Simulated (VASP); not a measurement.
Write the native input for VASP 6.6.1 that does the following.

* Task: single point
* Functional: r2SCAN
* Potentials or basis: VASP PAW PBE potentials, release 64 (Mn_sv, Sb_d_GW)
* Cutoff: 750 eV
* k mesh: 5 × 5 × 5
* Occupations: tetrahedron
* Spin: no spin polarisation
* Dipole correction: no
* Further INCAR settings: ALGO = Normal; EDIFF = 1e-06; NBANDS = 38

The system is Mn3Sb.

```
CELL_PARAMETERS angstrom
4.03477 0.00000 0.00000
0.00000 4.03477 0.00000
0.00000 0.00000 4.03477
ATOMIC_POSITIONS crystal
Mn 0.00000 0.50000 0.50000
Mn 0.50000 0.00000 0.50000
Mn 0.50000 0.50000 0.00000
Sb 0.00000 0.00000 0.00000
```

These files were run (other wordings do the same):

POSCAR

```
Mn3Sb
1.0
    4.0347720000      0.0000000000      0.0000000000
    0.0000000000      4.0347720000      0.0000000000
    0.0000000000      0.0000000000      4.0347720000
Mn Sb
3 1
Direct
    0.0000000000      0.5000000000      0.5000000000
    0.5000000000      0.0000000000      0.5000000000
    0.5000000000      0.5000000000      0.0000000000
    0.0000000000      0.0000000000      0.0000000000
```

INCAR.step1

```
PREC     = Accurate       # precision mode
ENCUT    = 750            # plane-wave cutoff, eV
ISMEAR   = -5             # smearing method
SIGMA    = 0.1            # smearing width, eV
LREAL    = False          # projectors in reciprocal space
LASPH    = True           # aspherical terms in the spheres
NELM     = 120            # most SCF steps
NBANDS   = 38             # bands
GGA      = PE             # functional
ALGO     = Normal         # electronic algorithm
EDIFF    = 1E-5           # SCF threshold, eV
LWAVE    = True           # write WAVECAR
LCHARG   = False          # write CHGCAR
GGA_COMPAT= False
```

INCAR.step2

```
PREC     = Accurate       # precision mode
ENCUT    = 750            # plane-wave cutoff, eV
EDIFF    = 1E-6           # SCF threshold, eV
ISMEAR   = -5             # smearing method
SIGMA    = 0.1            # smearing width, eV
LREAL    = False          # projectors in reciprocal space
LASPH    = True           # aspherical terms in the spheres
NELM     = 120            # most SCF steps
ALGO     = Normal         # electronic algorithm
ISIF     = 2              # what is computed and relaxed
LWAVE    = False          # write WAVECAR
LCHARG   = False          # write CHGCAR
METAGGA  = R2SCAN         # meta-GGA
LMIXTAU  = True         
NBANDS   = 38             # bands
ISTART   = 1            
GGA_COMPAT= False
```

KPOINTS

```
Automatic mesh
0
Gamma
  5 5 5
```

Potentials or basis: VASP PAW PBE potentials, release 64 (Mn_sv, Sb_d_GW).

Run with:

```console
$ cat potpaw_PBE.64/Mn_sv/POTCAR potpaw_PBE.64/Sb_d_GW/POTCAR > POTCAR
$ cp INCAR.step1 INCAR
$ mpirun -np 1 vasp_std > vasp.out
$ cp INCAR.step2 INCAR
$ mpirun -np 1 vasp_std > vasp.out
```

It gave:

```json
{"Pressure": "-30.8 GPa", "Band gap on the k mesh": "zero (bands 30 and 31 overlap by 0.27 eV)"}
```

Caveat: the cell stands under tension; the PAW data sets were made with another functional, which shifts forces and pressure a little; spin-orbit coupling is left out, which moves the levels of the heavy elements; the run has no spin polarisation; tetrahedron occupations give inexact forces and stress in metals.

Wall time 11 min on 1 thread of AMD EPYC 7R43 64-Core Processor (Zen 3), on a shared host, peak memory 0.22 GiB.
